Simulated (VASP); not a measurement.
Write the native input for VASP 6.6.1 that does the following.

| Property | Result |
| --- | --- |
| Task | relaxation of cell and atoms |
| Functional | r2SCAN |
| Dispersion | rVV10 |
| Potentials or basis | VASP PAW PBE potentials, release 64 (In_d, As) |
| Cutoff | 550 eV |
| k mesh | 12 × 12 × 12 |
| Occupations | gaussian, width 0.1 eV |
| Spin | no spin polarisation |
| Target pressure | 12.5 GPa |
| Dipole correction | no |
| Further INCAR settings | ALGO = Normal; EDIFF = 1e-07; IBRION = 2; EDIFFG = -0.002; NSW = 100; ISIF = 3 |

Crystal: InAs.

```
In As
1.0
     0.00000    2.87730    2.87730
     2.87730    0.00000    2.87730
     2.87730    2.87730    0.00000
In As
1 1
Direct
  0.50000 0.50000 0.50000
  0.00000 0.00000 0.00000
```

One way to write it, as run:

POSCAR

```
InAs
1.0
    0.0000000000      2.8773040000      2.8773040000
    2.8773040000      0.0000000000      2.8773040000
    2.8773040000      2.8773040000      0.0000000000
In As
1 1
Direct
    0.5000000000      0.5000000000      0.5000000000
    0.0000000000      0.0000000000      0.0000000000
```

INCAR.step1

```
SYSTEM = InAs
PREC = Accurate ; ENCUT = 550
ISMEAR = 0 ; SIGMA = 0.1
LREAL = .False. ; LASPH = .True.
NELM = 120 ; GGA = PE
ALGO = Normal ; EDIFF = 1E-5
LWAVE = .True. ; LCHARG = .False.
GGA_COMPAT = .False. ; IBRION = 2
ISIF = 3 ; EDIFFG = -0.005
NELMIN = 4 ; NSW = 100
```

INCAR.step2

```
SYSTEM = InAs
PREC = Accurate ; ENCUT = 550
EDIFF = 1E-7 ; ISMEAR = 0
SIGMA = 0.1 ; LREAL = .False.
LASPH = .True. ; NELM = 120
ALGO = Normal ; ISIF = 3
LWAVE = .False. ; LCHARG = .False.
METAGGA = R2SCAN ; LMIXTAU = .True.
LUSE_VDW = .True. ; IVDW_NL = 2
BPARAM = 11.95 ; CPARAM = 0.0093
IBRION = 2 ; NSW = 100
EDIFFG = -0.002 ; PSTRESS = 125.0
ISTART = 1 ; GGA_COMPAT = .False.
NELMIN = 4
```

KPOINTS

```
regular mesh
0
Gamma
  12 12 12
  0 0 0
```

Potentials or basis: VASP PAW PBE potentials, release 64 (In_d, As).

Command:

```bash
$ cat potpaw_PBE.64/In_d/POTCAR potpaw_PBE.64/As/POTCAR > POTCAR
$ cp INCAR.step1 INCAR
$ mpirun -np 1 vasp_std > vasp.out
$ cp INCAR.step2 INCAR
$ mpirun -np 1 vasp_std > vasp.out
```

Results of the run:

```
Relaxed volume                                             : 20.07 Å³/atom
Relaxed cell                                               : a = 3.844 Å, b = 3.844 Å, c = 3.844 Å, α = 60.00°, β = 60.00°, γ = 60.00°
Space group after relaxing (to 0.1 Å)                      : Fm-3m (No. 225)
Energy change on relaxing (the run minimises the enthalpy) : +80.0 meV/atom
Ionic steps                                                : 7
Pressure after relaxing                                    : 12.5 GPa
Band gap on the k mesh                                     : zero (bands 9 and 10 overlap by 3.04 eV)
```

Caveat: the cell is relaxed towards a set pressure, so the run minimises the enthalpy, not the energy; the volume moved by over 15 % at a fixed basis, so the end points are rough; the PAW data sets were made with another functional, which shifts forces and pressure a little; spin-orbit coupling is left out, which moves the levels of the heavy elements.

It took 39 min on 1 thread of Oxide Virtual Turin-like Processor, with other jobs on the host, peak memory 0.34 GiB.
